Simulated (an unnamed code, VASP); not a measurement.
## As8Pb: VASP beside the unnamed code

The input INCAR:

```
SYSTEM = As8Pb
PREC = Accurate ; ENCUT = 600
EDIFF = 1E-7 ; ISMEAR = 0
SIGMA = 0.1 ; LREAL = .FALSE.
LASPH = .TRUE. ; NELM = 80
ALGO = Normal ; ISIF = 3
LWAVE = .FALSE. ; LCHARG = .FALSE.
GGA = PE ; IVDW = 12
IBRION = 2 ; NSW = 90
EDIFFG = -0.04
```

Contents of KPOINTS:

```
regular mesh
0
G
  3 3 4
  0 0 0
```

The input POSCAR:

```
As8Pb
1.0
    7.5189980600      0.0000000000      0.0000000000
   -3.7594990300      6.5116433300      0.0000000000
    0.0000000000      0.0000000000      4.6502556600
As Pb
8 1
Direct
    0.8333333300      0.6666666700      0.1368895500
    0.8333333300      0.1666666700      0.1368895500
    0.3333333300      0.6666666700      0.1368895500
    0.3333333300      0.1666666700      0.1368895500
    0.6666666700      0.8333333300      0.8631104500
    0.6666666700      0.3333333300      0.8631104500
    0.1666666700      0.8333333300      0.8631104500
    0.1666666700      0.3333333300      0.8631104500
    0.0000000000      0.0000000000      0.5000000000
```

Input for the unnamed code:

```yaml
crystal:
  lattice:
    - [7.51899806, 0.0, 0.0]
    - [-3.75949903, 6.51164333, 0.0]
    - [0.0, 0.0, 4.65025566]
  atoms:
    - { symbol: As, position: [0.83333333, 0.66666667, 0.13688955] }
    - { symbol: As, position: [0.83333333, 0.16666667, 0.13688955] }
    - { symbol: As, position: [0.33333333, 0.66666667, 0.13688955] }
    - { symbol: As, position: [0.33333333, 0.16666667, 0.13688955] }
    - { symbol: As, position: [0.66666667, 0.83333333, 0.86311045] }
    - { symbol: As, position: [0.66666667, 0.33333333, 0.86311045] }
    - { symbol: As, position: [0.16666667, 0.83333333, 0.86311045] }
    - { symbol: As, position: [0.16666667, 0.33333333, 0.86311045] }
    - { symbol: Pb, position: [0.0, 0.0, 0.5] }
basis:
  ecutwfc: 420
kpoints:
  mp_grid: { grid: [3, 3, 4] }
hamiltonian:
  xc: pbe
  dispersion: d3bj
scf:
  occupations: { method: gaussian, width: 0.1 }
  lower_state_search: "off"
output:
  forces: true
  stress: true
  eigenvalues: true
relax:
  adjacent_minimum: "off"
  f_tol: 0.04
  max_steps: 70
  cell: { stress_tol: 0.4 }
```

Alike in both runs: task relaxation of cell and atoms; functional PBE; dispersion D3(BJ); k mesh 3 × 3 × 4; occupations gaussian, width 0.1 eV; no spin polarisation.

|  | VASP | unnamed code |
| --- | --- | --- |
| version | VASP 6.6.1 | unnamed code |
| potentials or method | VASP PAW PBE potentials, release 64 (As, Pb_d) | scalar-relativistic, plane waves, PAW |
| plane-wave cutoff (eV) | 600 | 420 |
| valence electrons in the cell | 54 | 134 |

```tsv
	VASP	unnamed code	unnamed code less VASP
gap on the k mesh at the Fermi level, each at its own relaxed structure (eV)	none	none	-
relaxed volume (Å³/atom)	27.32	26.13	-1.182
relaxed length of the cell vector where the two differ most in proportion (Å)	5.448	5.240	-0.2080
```

A gap of «none» marks a metal or a gap that the smearing closes. VASP's potentials hold 54 valence electrons a cell and the unnamed code's 134, so a difference there can come from the potentials and not from the codes.

Spin-orbit coupling is off throughout.

Cost of the runs:

|  | VASP | unnamed code |
| --- | --- | --- |
| wall time | not given | 93 s |
| run on | 1 core | 1 thread |
| processor | Intel Xeon 6975P-C (Granite Rapids) | Arm Neoverse V2 |
| launch command | `mpirun -np 1 vasp_std > vasp.out` | `dft run input.yaml --threads 1 --pin off --max-ram 2560MiB --backend cpu --events-out ev --progress --plain --runs-dir out` |

Each run was timed once on a host shared with other jobs, which can slow it. The unnamed code's time covers its whole relaxation, of 8 steps. The unnamed code was a development build. These times show the scale of the cost.
